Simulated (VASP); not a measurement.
# Ga2SnO2 in VASP: further runs, part 2 of 2

VASP 6.6.1. The steps go on from the part before.

## (3) Single point, PBE

This run uses another cell than the first one, of 24.33 Å³/atom.

INCAR

```
SYSTEM = Ga2SnO2
PREC     = Accurate       ! precision mode
ENCUT    = 600            ! plane-wave cutoff, eV
EDIFF    = 1E-6           ! SCF threshold, eV
ISMEAR   = 0              ! smearing method
SIGMA    = 0.15           ! smearing width, eV
LREAL    = .FALSE.        ! projectors in reciprocal space
LASPH    = .TRUE.         ! aspherical terms in the spheres
NELM     = 120            ! most SCF steps
ALGO     = Normal         ! electronic algorithm
ISIF     = 2              ! what is computed and relaxed
LWAVE    = .FALSE.        ! write WAVECAR
LCHARG   = .FALSE.        ! write CHGCAR
GGA      = PE             ! functional
NBANDS   = 34             ! bands
GGA_COMPAT= .FALSE.
```

KPOINTS

```
regular mesh
0
G
  4 4 2
  0 0 0
```

POSCAR

```
Ga2SnO2
1.0
    2.3364697300     -2.3391210893      0.0000000000
    2.3364697300      2.3391210893      0.0000000000
    0.0000000000      0.0000000000     11.1282864535
Ga Sn O
2 1 2
Direct
    0.5000000000      0.5000000000      0.7462186559
    0.5000000000      0.5000000000      0.2537813441
    0.5000000000      0.5000000000      0.0000000000
    0.5000000000      0.5000000000      0.4060497623
    0.5000000000      0.5000000000      0.5939502377
```

Potentials or basis: VASP PAW PBE potentials, release 64 (Ga_d, Sn_d, O).

Launch:

```sh
cat potpaw_PBE.64/Ga_d/POTCAR potpaw_PBE.64/Sn_d/POTCAR potpaw_PBE.64/O/POTCAR > POTCAR
mpirun -np 1 vasp_std > vasp.out
```

OUTCAR:

```text
SYSTEM = Ga2SnO2
   PREC = Accurate
   ENCUT = 600
   EDIFF = 1E-6
   ISMEAR = 0
   LREAL = .FALSE.
   LASPH = .TRUE.
   NELM = 120
   ISIF = 2
   GGA = PE

 ion  position               nearest neighbor table
   1  0.500  0.500  0.746-   5 1.69   3 2.82
   2  0.500  0.500  0.254-   4 1.69   3 2.82
   3  0.500  0.500  0.000-   1 2.82   2 2.82
   4  0.500  0.500  0.406-   2 1.69
   5  0.500  0.500  0.594-   1 1.69

  LATTYP: Found a base centered orthorhombic cell.
 ALAT       =     4.6729394600
 B/A-ratio  =     1.0011347715
 C/A-ratio  =     2.3814317623

  Lattice vectors:

 A1 = (   2.3364697300,  -2.3391210893,   0.0000000000)
 A2 = (   2.3364697300,   2.3391210893,   0.0000000000)
 A3 = (   0.0000000000,   0.0000000000,  11.1282864535)

Analysis of symmetry for initial positions (statically):
=====================================================================
 Subroutine PRICEL returns:
 Original cell was already a primitive cell.

 Routine SETGRP: Setting up the symmetry group for a
 base centered orthorhombic supercell.

 Subroutine GETGRP returns: Found  8 space group operations
 (whereof  8 operations were pure point group operations)
 out of a pool of  8 trial point group operations.

The static configuration has the point symmetry D_2h.

Analysis of symmetry for dynamics (positions and initial velocities):
=====================================================================
 Subroutine PRICEL returns:
 Original cell was already a primitive cell.

 Routine SETGRP: Setting up the symmetry group for a
 base centered orthorhombic supercell.

 Subroutine GETGRP returns: Found  8 space group operations
 (whereof  8 operations were pure point group operations)
 out of a pool of  8 trial point group operations.

The dynamic configuration has the point symmetry D_2h.

 Subroutine INISYM returns: Found  8 space group operations
 (whereof  8 operations are pure point group operations),
 and found     1 'primitive' translations

----------------------------------------------------------------------------------------

                                     Primitive cell

  volume of cell :     121.6385

  direct lattice vectors                    reciprocal lattice vectors
     2.336469730 -2.339121089  0.000000000     0.213998065 -0.213755501  0.000000000
     2.336469730  2.339121089  0.000000000     0.213998065  0.213755501  0.000000000
     0.000000000  0.000000000 11.128286453     0.000000000  0.000000000  0.089861094

  length of vectors
     3.306142506  3.306142506 11.128286453     0.302467495  0.302467495  0.089861094

  position of ions in fractional coordinates (direct lattice)
     0.500000000  0.500000000  0.746218656
     0.500000000  0.500000000  0.253781344
     0.500000000  0.500000000  0.000000000
     0.500000000  0.500000000  0.406049762
     0.500000000  0.500000000  0.593950238

  ion indices of the primitive-cell ions
   primitive index   ion index
                 1           1
                 2           2
                 3           3
                 4           4
                 5           5

----------------------------------------------------------------------------------------
[... 31 lines left out ...]
  0.500000  0.250000  0.000000      4.000000
 -0.250000  0.250000  0.000000      2.000000
  0.500000  0.500000  0.000000      1.000000
  0.000000  0.000000  0.500000      1.000000
  0.250000  0.000000  0.500000      4.000000
  0.500000  0.000000  0.500000      2.000000
  0.250000  0.250000  0.500000      2.000000
  0.500000  0.250000  0.500000      4.000000
 -0.250000  0.250000  0.500000      2.000000
  0.500000  0.500000  0.500000      1.000000
   k-points           NKPTS =     14   k-points in BZ     NKDIM =     14   number of bands    NBANDS=     34
   number of dos      NEDOS =    301   number of ions     NIONS =      5
   total plane-waves  NPLWV =  70560
   dimension x,y,z NGX =    28 NGY =   28 NGZ =   90
   dimension x,y,z NGXF=    56 NGYF=   56 NGZF=  180
   ions per type =               2   1   2
   NGX,Y,Z   is equivalent  to a cutoff of  14.08, 14.08, 13.45 a.u.
   NGXF,Y,Z  is equivalent  to a cutoff of  28.16, 28.16, 26.89 a.u.
 SYSTEM =  Ga2SnO2
   PREC   = accura    normal or accurate (medium, high low for compatibility)
   ISTART =      0    job   : 0-new  1-cont  2-samecut
   ICHARG =      2    charge: 1-file 2-atom 10-const
   ISPIN  =      1    spin polarized calculation?
   LNONCOLLINEAR =      F non collinear calculations
   LSORBIT =      F    spin-orbit coupling
   LASPH  =      T    aspherical Exc in radial PAW
   ENCUT  =  600.0 eV  44.10 Ry    6.64 a.u.   6.60  6.60 22.23*2*pi/ulx,y,z
   NELM   =    120;   NELMIN=  2; NELMDL= -5     # of ELM steps
   EDIFF  = 0.1E-05   stopping-criterion for ELM
   LREAL  =      F    real-space projection
   EDIFFG = 0.1E-04   stopping-criterion for IOM
   NSW    =      0    number of steps for IOM
   IBRION =     -1    ionic relax: 0-MD 1-quasi-New 2-CG
   NFREE  =      0    steps in history (QN), initial steepest desc. (CG)
   ISIF   =      2    stress and relaxation
   ISYM   =      2    0-nonsym 1-usesym 2-fastsym
   POTIM  = 0.5000    time-step for ionic-motion
   TEBEG  =    0.0;   TEEND  =   0.0 temperature during run
   PSTRESS=    0.0 pullay stress
   NELECT =      52.0000    total number of electrons
   NUPDOWN=      -1.0000    fix difference up-down
   EMIN   =  10.00;   EMAX   =-10.00  energy-range for DOS
   EFERMI =   0.00;   METHOD = LEGACY
   ISMEAR =     0;   SIGMA  =   0.15  broadening in eV -4-tet -1-fermi 0-gaus
   EFERMI_NEDOS =   21; number of points for ismear=-14 and -15
   IALGO  =     38    algorithm
   IMIX   =      4    mixing-type and parameters
     AMIX     =   0.40;   BMIX     =  1.00
     AMIX_MAG =   1.60;   BMIX_MAG =  1.00
  volume/ion in A,a.u.               =      24.33       164.17
  Fermi-wavevector in a.u.,A,eV,Ry     =   1.233253  2.330510 20.693282  1.520913
  Thomas-Fermi vector in A             =   2.367991
   LORBIT       =      0    0 simple, 1 ext, 2 COOP (PROOUT), +10 PAW based schemes
   GGA     = PE    functional components
   LHFCALC =     F    Hartree Fock is set to
   AEXX    =    0.0000 exact exchange contribution
   IVDW    =     0    specifies the selected vdW correction
   LEPSILON=     F    determine dielectric tensor
   LRPA    =     F    only Hartree local field effects (RPA)
 non-spin polarized calculation
 Gauss-broadening in eV      SIGMA  =   0.15
  energy-cutoff  :      600.00
  volume of cell :      121.64
 maximum number of plane-waves:      4085
 NGX is ok and might be reduce to    28

 number of electron      52.0000009 magnetization

 Free energy of the ion-electron system (eV)
  ---------------------------------------------------
  ext. energy  EPLUGINS =         0.00000000
  ---------------------------------------------------
  free energy    TOTEN  =       -18.09381219 eV

  energy without entropy =      -18.04333676  energy(sigma->0) =      -18.06857448

 E-fermi :   1.3358     XC(G=0):  -8.5581

 val. band max:        1.2952581571   @ k =   0.5000   0.0000   0.0000
 cond. band min:       1.3784437128   @ k =   0.5000   0.2500   0.0000
 fundamental gap:      0.0831855557
 Fermi energy:         1.3357827178

 k-point     1 :       0.0000    0.0000    0.0000
  band No.  band energies     occupation
      1     -20.4387      2.00000
      2     -20.3313      2.00000
      3     -20.2494      2.00000
      4     -20.2425      2.00000
      5     -20.2425      2.00000
      6     -16.2678      2.00000
[... 507 lines left out ...]
     33       4.6059      0.00000
     34       6.7007      0.00000

------------------------ aborting loop because EDIFF is reached ----------------------------------------

  FORCE on cell =-STRESS in cart. coord.  units (eV):
  Direction    XX          YY          ZZ          XY          YZ          ZX
  --------------------------------------------------------------------------------------
  -------------------------------------------------------------------------------------
  Total        0.0112772     -0.0016621      0.1505962      0.0000000      0.0000000      0.0000000
  in kB        0.1485396     -0.0218920      1.9835966      0.0000000      0.0000000      0.0000000
  external PRESSURE =       0.7034147 kB  Pullay stress =       0.0000000 kB

 VOLUME and BASIS-vectors are now :
 -----------------------------------------------------------------------------
  energy-cutoff  :      600.00
  volume of cell :      121.64
      direct lattice vectors                 reciprocal lattice vectors
     2.336469730 -2.339121089  0.000000000     0.213998065 -0.213755501  0.000000000
     2.336469730  2.339121089  0.000000000     0.213998065  0.213755501  0.000000000
     0.000000000  0.000000000 11.128286453     0.000000000  0.000000000  0.089861094

 POSITION                                       TOTAL-FORCE (eV/Angst)
 -----------------------------------------------------------------------------------
      2.33647      0.00000      8.30413         0.000000      0.000000     -0.027174
      2.33647      0.00000      2.82415        -0.000000      0.000000      0.027174
      2.33647      0.00000      0.00000        -0.000000     -0.000000     -0.000000
      2.33647      0.00000      4.51864        -0.000000      0.000000      0.026271
      2.33647      0.00000      6.60965        -0.000000      0.000000     -0.026271
 -----------------------------------------------------------------------------------
    total drift:                                0.000000      0.000000     -0.000000

  FREE ENERGIE OF THE ION-ELECTRON SYSTEM (eV)
  ---------------------------------------------------
  free  energy   TOTEN  =       -18.0938121935 eV

  energy  without entropy=      -18.0433367618  energy(sigma->0) =      -18.06857448
```

It took 1.8 min on 1 thread of Intel Xeon 8481C, shared host; peak memory 0.29 GiB.

What came out:

| Property | Result |
| --- | --- |
| Free energy | -18.0938 eV |
| Pressure | 0.1 GPa |
| Largest force | 0.027 eV/Å |
| Band gap on the k mesh | zero (bands 26 and 27 overlap by 1.43 eV) |

Forces in eV/Å, atoms in the order of the input:
```
Ga   0.000  0.000 -0.027
Ga   0.000  0.000  0.027
Sn   0.000  0.000  0.000
O    0.000  0.000  0.026
O    0.000  0.000 -0.026
```

Levels at points of the mesh, in eV from the Fermi level:
| k point | band 23 | band 24 | band 25 | band 26 | band 27 | band 28 | band 29 | band 30 |
| --- | --- | --- | --- | --- | --- | --- | --- | --- |
| (0.00, 0.00, 0.00) | -0.76 | -0.76 | -0.16 | -0.16 | 2.48 | 4.41 | 4.41 | 5.64 |
| (0.50, 0.00, 0.00) | -2.05 | -0.88 | -0.63 | -0.57 | -0.04 | 0.74 | 1.34 | 4.12 |
| (0.50, 0.50, 0.00) | -1.35 | -1.35 | -1.33 | -1.32 | -0.31 | 1.37 | 2.13 | 2.14 |
| (0.00, 0.00, 0.50) | -0.76 | -0.16 | -0.16 | 0.17 | 1.50 | 4.42 | 4.43 | 6.25 |
| (0.50, 0.00, 0.50) | -2.53 | -1.66 | -0.63 | -0.04 | 0.34 | 0.89 | 1.67 | 3.51 |
| (0.50, 0.50, 0.50) | -1.82 | -1.77 | -1.72 | -0.96 | -0.95 | 1.90 | 1.91 | 2.15 |

Caveat: the k points lie up to 0.48 Å⁻¹ apart, too coarse for converged energies and pressures of a metal; spin-orbit coupling is left out, which moves the levels of the heavy elements.

The gap in the log of VASP goes by the Fermi energy; the results here count the filled bands.